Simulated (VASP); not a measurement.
# Pd in VASP: notebook, part 2 of 2

VASP 6.6.1. Earlier steps stand in the parts before.

**6. Single point, PBEsol**

This run uses another cell than the first one, of 15.64 Å³/atom, 1.075 times its volume.

File INCAR:

```
SYSTEM = Pd
  PREC = Accurate
  ENCUT = 500
  EDIFF = 1E-6
  ISMEAR = 0
  SIGMA = 0.1
  LREAL = .FALSE.
  LASPH = .TRUE.
  NELM = 120
  ALGO = Normal
  ISIF = 2
  LWAVE = .FALSE.
  LCHARG = .FALSE.
  GGA = PS
  NBANDS = 11
  GGA_COMPAT = .FALSE.
```

File KPOINTS:

```
Automatic mesh
0
G
  10 10 10
  0 0 0
```

File POSCAR:

```
Pd
1.0
   -1.3696734646      1.3696734646      2.0837583665
    1.3696734646     -1.3696734646      2.0837583665
    1.3696734646      1.3696734646     -2.0837583665
Pd
1
Direct
    0.0000000000      0.0000000000      0.0000000000
```

Potentials or basis: VASP PAW PBE potentials, release 64 (Pd).

Launch:

```sh
> cat potpaw_PBE.64/Pd/POTCAR > POTCAR
> mpirun -np 1 vasp_std > vasp.out
```

OUTCAR:

```text
SYSTEM = Pd
   PREC = Accurate
   ENCUT = 500
   EDIFF = 1E-6
   ISMEAR = 0
   LREAL = .FALSE.
   LASPH = .TRUE.
   NELM = 120
   ISIF = 2
   GGA = PS

 ion  position               nearest neighbor table
   1  0.000  0.000  0.000-

  LATTYP: Found a body centered tetragonal cell.
 ALAT       =     2.7393469292
 C/A-ratio  =     1.5213541186

  Lattice vectors:

 A1 = (  -1.3696734646,   1.3696734646,   2.0837583665)
 A2 = (   1.3696734646,  -1.3696734646,   2.0837583665)
 A3 = (   1.3696734646,   1.3696734646,  -2.0837583665)
[... 507 lines left out ...]
      3       6.5608      2.00000
      4       7.3978      2.00000
      5       8.4352      1.99901
      6      14.8359      0.00000
      7      16.0023      0.00000
      8      20.7686      0.00000
      9      24.5070      0.00000
     10      27.8469      0.00000
     11      35.0815      0.00000

 [... further k-points ...]
[... 5 lines left out ...]
  --------------------------------------------------------------------------------------
  -------------------------------------------------------------------------------------
  Total       -1.0433776     -1.0433776     -1.4538684      0.0000000     -0.0000000      0.0000000
  in kB     -106.9081076   -106.9081076   -148.9684285      0.0000000     -0.0000000      0.0000000
  external PRESSURE =    -120.9282145 kB  Pullay stress =       0.0000000 kB

 VOLUME and BASIS-vectors are now :
 -----------------------------------------------------------------------------
  energy-cutoff  :      500.00
  volume of cell :       15.64
      direct lattice vectors                 reciprocal lattice vectors
    -1.369673465  1.369673465  2.083758367     0.000000000  0.365050512  0.239951046
     1.369673465 -1.369673465  2.083758367     0.365050512  0.000000000  0.239951046
     1.369673465  1.369673465 -2.083758367     0.365050512  0.365050512  0.000000000

 POSITION                                       TOTAL-FORCE (eV/Angst)
 -----------------------------------------------------------------------------------
      0.00000      0.00000      0.00000         0.000000     -0.000000      0.000000
 -----------------------------------------------------------------------------------
    total drift:                               -0.000000      0.000000      0.000000

  FREE ENERGIE OF THE ION-ELECTRON SYSTEM (eV)
  ---------------------------------------------------
  free  energy   TOTEN  =        -5.9218461062 eV

  energy  without entropy=       -5.9110411377  energy(sigma->0) =       -5.91644362
```

OSZICAR:

```text
N       E                     dE             d eps       ncg     rms          rms(c)
DAV:   1     0.402386599254E+02    0.40239E+02   -0.49564E+03  2260   0.818E+02
DAV:   2    -0.567837423913E+01   -0.45917E+02   -0.44290E+02  2561   0.177E+02
DAV:   3    -0.627705671678E+01   -0.59868E+00   -0.59508E+00  2645   0.212E+01
DAV:   4    -0.628016947917E+01   -0.31128E-02   -0.31120E-02  2668   0.166E+00
DAV:   5    -0.628020772458E+01   -0.38245E-04   -0.38245E-04  2913   0.164E-01    0.711E+00
DAV:   6    -0.593375279940E+01    0.34645E+00   -0.16441E+00  2721   0.101E+01    0.308E+00
DAV:   7    -0.592557260576E+01    0.81802E-02   -0.10012E-02  2770   0.780E-01    0.171E+00
DAV:   8    -0.592184478074E+01    0.37278E-02   -0.10369E-03  2765   0.226E-01    0.550E-02
DAV:   9    -0.592184397445E+01    0.80629E-06   -0.23717E-05  2910   0.422E-02    0.204E-02
DAV:  10    -0.592184600797E+01   -0.20335E-05   -0.16440E-06  2743   0.124E-02    0.497E-03
DAV:  11    -0.592184610622E+01   -0.98253E-07   -0.77567E-08  1758   0.300E-03
   1 F= -.59218461E+01 E0= -.59164436E+01  d E =-.108050E-01
```

stdout:

```text
POSCAR found type information on POSCAR Pd
 POSCAR found :  1 types and       1 ions
 scaLAPACK will be used
 -----------------------------------------------------------------------------
|                                                                             |
|                                                                             |
|     You enforced a specific xc type in the INCAR file but a different       |
|     I HOPE YOU KNOW WHAT YOU ARE DOING!                                     |
|                                                                             |
 -----------------------------------------------------------------------------

 LDA part: xc-table for (Slater+PW92), standard interpolation
 POSCAR, INCAR and KPOINTS ok, starting setup
 FFT: planning ... GRIDC
 FFT: planning ... GRID_SOFT
 FFT: planning ... GRID
 WAVECAR not read
 entering main loop
```

Run time: 14 s. Hardware: 1 thread of Intel Xeon 6975P-C, shared host; peak memory 0.15 GiB.

Results:

```yaml
Free_energy: -5.9218 eV
Pressure: -12.1 GPa
Band_gap_on_the_k_mesh: zero (band 5 reaches 9.17 eV, above the bottom of band 6 at 7.52 eV)
```

Caveat: the PAW data sets were made with another functional, which shifts forces and pressure a little.

**7. The runs side by side**

| cell | k mesh | cutoff (eV) | gap on the mesh (eV) | pressure (GPa) |
| --- | --- | --- | --- | --- |
| a = 2.740 Å, angles 60.0°, 1 atom | 24 × 24 × 24 | 520 | none | -0.3 |
| a = 2.745 Å, angles 60.0°, 1 atom | 8 × 8 × 8 | 500 | none | -0.3 |
| a = 2.745 Å, angles 120.1, 120.1, 89.8°, 1 atom | 8 × 8 × 8 | 500 | none | 0.0 |
| a = 2.739 Å, angles 60.0°, 1 atom | 9 × 9 × 9 | 500 | none | -0.3 |
| a = 2.845 Å, angles 122.4, 122.4, 85.8°, 1 atom | 10 × 10 × 10 | 500 | none | -12.1 |

Alike in all rows: task single point; level PBEsol; potentials or basis VASP PAW PBE potentials, release 64 (Pd); no spin polarisation; smearing gaussian 0.1 eV.

Caveats: some runs use coarse meshes; the PAW data sets were made with another functional, which shifts forces and pressure a little.

Total energies depend on the potentials used, so only differences within one code and one set of settings carry meaning.
